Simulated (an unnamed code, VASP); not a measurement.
# ScAlN2 in VASP and in the unnamed code

Contents of POSCAR:

```
ScAlN2
1.0
    1.5184655394      0.8766864879      4.9153867990
   -1.5184655394      0.8766864879      4.9153867990
    0.0000000000     -1.7533729759      4.9153867990
Sc Al N
1 1 2
Direct
    1.0000000000      0.0000000000      0.0000000000
    0.5000000000      0.5000000000      0.5000000000
    0.2433103314      0.2433103314      0.2433103314
    0.7566896686      0.7566896686      0.7566896686
```

File INCAR.step1:

```
PREC     = Accurate       # precision mode
ENCUT    = 1460           # plane-wave cutoff, eV
ISMEAR   = 0              # smearing method
SIGMA    = 0.01           # smearing width, eV
LREAL    = False          # projectors in reciprocal space
LASPH    = True           # aspherical terms in the spheres
NELM     = 120            # most SCF steps
NBANDS   = 20             # bands
GGA      = PE             # functional
ALGO     = Normal         # electronic algorithm
EDIFF    = 1E-5           # SCF threshold, eV
LWAVE    = True           # write WAVECAR
LCHARG   = False          # write CHGCAR
GGA_COMPAT= False
```

Contents of INCAR.step2:

```
PREC     = Accurate       # precision mode
ENCUT    = 1460           # plane-wave cutoff, eV
EDIFF    = 1E-6           # SCF threshold, eV
ISMEAR   = 0              # smearing method
SIGMA    = 0.01           # smearing width, eV
LREAL    = False          # projectors in reciprocal space
LASPH    = True           # aspherical terms in the spheres
NELM     = 120            # most SCF steps
ALGO     = Normal         # electronic algorithm
ISIF     = 2              # what is computed and relaxed
LWAVE    = False          # write WAVECAR
LCHARG   = True           # write CHGCAR
METAGGA  = R2SCAN         # meta-GGA
LMIXTAU  = True         
LELF     = True           # ELF
LVHAR    = True         
NBANDS   = 20             # bands
ISTART   = 1            
GGA_COMPAT= False
```

KPOINTS

```
regular mesh
0
Gamma
  8 8 8
```

Input for the unnamed code:

```yaml
crystal:
  lattice:
    - [1.5184655394, 0.8766864879, 4.915386799]
    - [-1.5184655394, 0.8766864879, 4.915386799]
    - [0.0, -1.7533729759, 4.915386799]
  atoms:
    - { symbol: Sc, position: [1.0, 0.0, 0.0] }
    - { symbol: Al, position: [0.5, 0.5, 0.5] }
    - { symbol: "N", position: [0.2433103314, 0.2433103314, 0.2433103314] }
    - { symbol: "N", position: [0.7566896686, 0.7566896686, 0.7566896686] }
kpoints:
  mp_grid: { grid: [8, 8, 8] }
hamiltonian:
  xc: r2scan
scf:
  occupations: { method: fixed }
  n_extra_bands: 5
output:
  forces: true
  stress: true
  eigenvalues: true
```

Alike in both runs: task single point; functional r2SCAN; k mesh 8 × 8 × 8; no spin polarisation.

|  | VASP | unnamed code |
| --- | --- | --- |
| version | VASP 6.6.1 | unnamed code |
| potentials or method | VASP PAW PBE potentials, release 64 (Sc_sv, Al, N_h) | plane waves, PAW |
| plane-wave cutoff (eV) | 1460 | 500 |
| occupations | gaussian, width 0.01 eV | fixed |
| valence electrons in the cell | 24 | 24 |

|  | VASP | unnamed code | unnamed code less VASP |
| --- | --- | --- | --- |
| gap on the k mesh at the Fermi level (eV) | 1.18 | 1.18 | +0.001 |
| pressure (GPa) | 0.8 | 0.0 | -0.79 |
| traceless stress, the component that is largest in VASP (GPa) | 0.15 | 0.00 | -0.146 |
| rms of the force components (eV/Å) | 0.049 | 0.000 | -0.0486 |

VASP's potentials were made for PBE, not for r2SCAN. Atom by atom the forces differ by 0.049 eV/Å (rms over components).

Cost of the runs:

- unnamed code: 3.5 s of wall time on 2 threads of an Arm Neoverse V1, started by `dft run input.yaml --threads 2 --pin off --max-ram 2764MiB --backend cpu --events-out ev --progress --plain --runs-dir out`.

Each time is that of a single run on a shared host, so it is rough. A time includes anything else that the run computed. The unnamed code was a development build.
